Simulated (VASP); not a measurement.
The system is C2H6, in a box.

```
C H
1.0
    13.08403    0.00000    0.00000
     0.00000   13.58403    0.00000
     0.00000    0.00000   14.08403
C H
2 6
Direct
  0.55933 0.51338 0.50638
  0.44492 0.49612 0.49271
  0.57510 0.55200 0.57333
  0.60178 0.44363 0.50797
  0.59137 0.55814 0.44864
  0.41287 0.45142 0.55048
  0.42917 0.45744 0.42580
  0.40249 0.56588 0.49106
```

Base run:

```yaml
Program: VASP 6.6.1
Functional: RPBE
Potentials_or_basis: VASP PAW PBE potentials, release 64 (C, H)
Cutoff: 520 eV
k_mesh: 1 × 1 × 1
Occupations: gaussian, width 0.005 eV
Spin: no spin polarisation
```

Its results: gap between the frontier levels 7.52 eV; largest force 0.171 eV/Å.

Problem. The run is repeated on the same cell with these changes: functional from RPBE to LDA; potentials or basis from VASP PAW PBE potentials, release 64 (C, H) to VASP PAW LDA potentials, release 64 (C, H). What comes out?

Solution. Gap between the frontier levels 7.59 eV; largest force 0.515 eV/Å.

Caveats: the PAW data sets were made with another functional, which shifts forces and pressure a little (at least some runs).

Wall time of the runs with 8 atoms in the input: LDA single point, 2.8 min; RPBE single point, 6.8 min. They ran on one MPI rank of Intel Xeon 8481C. Launch command: `mpirun -np 1 vasp_gam > vasp.out`. This isn't a like-for-like benchmark. The hosts were shared, so the times are rough.
